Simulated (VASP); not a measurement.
# MnO: single point with LDA

Crystal: MnO.

```xyz
2
Lattice="0.0000 2.4365 2.4365 2.4365 0.0000 2.4365 2.4365 2.4365 0.0000" Properties=species:S:1:pos:R:3 pbc="T T T"
Mn    0.0000    0.0000    0.0000
O     1.2183    1.2183    1.2183
```

```json
{
  "Program": "VASP 6.6.1",
  "Task": "single point",
  "Functional": "LDA",
  "Potentials or basis": "VASP PAW LDA potentials, release 64 (Mn_pv, O)",
  "Cutoff": "520 eV",
  "k mesh": "7 × 7 × 7",
  "Occupations": "gaussian, width 0.05 eV",
  "Spin": "no spin polarisation",
  "Dipole correction": "no",
  "Further INCAR settings": "ALGO = Normal; EDIFF = 1e-06; NBANDS = 16"
}
```

```yaml
Pressure: -43.1 GPa
```

Levels at points of the mesh, in eV from the Fermi level:
| k point | band 5 | band 6 | band 7 | band 8 | band 9 | band 10 | band 11 | band 12 | band 13 | band 14 |
| --- | --- | --- | --- | --- | --- | --- | --- | --- | --- | --- |
| (0.00, 0.00, 0.00) | -5.04 | -5.04 | -5.04 | -0.36 | -0.31 | -0.31 | 1.45 | 1.45 | 1.45 | 12.73 |

Wall time 26 s on 1 thread of AMD EPYC 7R13, with other jobs on the host, peak memory 0.11 GiB.

Caveat: an odd number of electrons without spin polarisation forces a metal; a magnetic or distorted state may lie lower; the run has no spin polarisation; semilocal functionals often make such compounds metallic where correlation or magnetic order opens a gap, which also shifts bond lengths. Spin polarisation is off, so any magnetic state and its effect on volume and gap are missing.
